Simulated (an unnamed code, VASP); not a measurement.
**LuH2: VASP beside the unnamed code**

The input POSCAR:

```
LuH2
1.0
    0.0000000000      2.4964248545      2.4964248545
    2.4964248545      0.0000000000      2.4964248545
    2.4964248545      2.4964248545      0.0000000000
Lu H
1 2
Direct
    0.0000000000      0.0000000000      0.0000000000
    0.2500000000      0.2500000000      0.2500000000
    0.7500000000      0.7500000000      0.7500000000
```

INCAR.step1

```
  PREC = Accurate
  ENCUT = 520
  ISMEAR = 0
  SIGMA = 0.05
  LREAL = F
  LASPH = T
  NELM = 60
  NBANDS = 20
  GGA = PE
  ALGO = Normal
  EDIFF = 1E-4
  LWAVE = T
  LCHARG = F
```

INCAR.step2

```
  PREC = Accurate
  ENCUT = 520
  EDIFF = 1E-7
  ISMEAR = 0
  SIGMA = 0.05
  LREAL = F
  LASPH = T
  NELM = 60
  ALGO = Normal
  ISIF = 2
  LWAVE = F
  LCHARG = F
  METAGGA = R2SCAN
  LMIXTAU = T
  NBANDS = 20
  ISTART = 1
```

File KPOINTS:

```
Automatic mesh
0
Gamma
  14 14 14
```

Input for the unnamed code:

```yaml
crystal:
  lattice:
    - [0.0, 2.4964248545, 2.4964248545]
    - [2.4964248545, 0.0, 2.4964248545]
    - [2.4964248545, 2.4964248545, 0.0]
  atoms:
    - { symbol: Lu, position: [0.0, 0.0, 0.0] }
    - { symbol: H, position: [0.25, 0.25, 0.25] }
    - { symbol: H, position: [0.75, 0.75, 0.75] }
basis:
  ecutwfc: 500
  ecutrho_ratio: 4
kpoints:
  mp_grid: { grid: [14, 14, 14] }
  band_path:
    path:
      - [[0.0, 0.0, 0.0], [0.5, 0.0, 0.5], [0.625, 0.25, 0.625]]
      - [[0.375, 0.375, 0.75], [0.0, 0.0, 0.0], [0.5, 0.5, 0.5], [0.5, 0.25, 0.75], [0.5, 0.0, 0.5]]
    npoints: 14
hamiltonian:
  xc: r2scan
scf:
  occupations: { method: gaussian, width: 0.05 }
  n_extra_bands: 13
output:
  forces: true
  stress: true
  eigenvalues: true
  populations: true
  hubbard: { sites: [{ species: Lu, l: f }] }
  dos: { projected: true, de: 0.02, nscf_kmesh: { grid: [21, 21, 21] } }
  bader: true
```

Alike in both runs: task single point; functional r2SCAN; k mesh 14 × 14 × 14; occupations gaussian, width 0.05 eV; no spin polarisation.

|  | VASP | unnamed code |
| --- | --- | --- |
| version | VASP 6.6.1 | unnamed code |
| potentials or method | VASP PAW PBE potentials, release 64 (Lu, H), cutoff 520 eV | scalar-relativistic, plane waves, PAW |
| valence electrons in the cell | 27 | 27 |

The unnamed code gave:

| Item | Value |
| --- | --- |
| gap on the k mesh at the Fermi level (eV) | none |
| pressure (GPa) | 0.0 |

Problem. Estimate VASP's values.

Solution. gap on the k mesh at the Fermi level (eV): none; pressure (GPa): 0.7.

VASP's potentials were made for PBE, not for r2SCAN. A gap of «none» marks a metal or a gap that the smearing closes. The functional is the same, so the differences come from potentials, cutoffs and numerics.

Spin-orbit coupling is off throughout.

How long it took:

|  | VASP | unnamed code |
| --- | --- | --- |
| wall time | not given | 36 s |
| run on | 1 core | 1 thread |
| processor | AMD EPYC 9R45 (Zen 5) | Intel Xeon Platinum 8375C (Ice Lake) |
| launch command | `mpirun -np 1 vasp_std > vasp.out` | `dft run input.yaml --threads 1 --pin off --max-ram 2560MiB --backend cpu --events-out ev --progress --plain --runs-dir out` |

Each run was timed once on a host shared with other jobs, which can slow it. A run may also have computed things that aren't shown. The unnamed code was a development build.
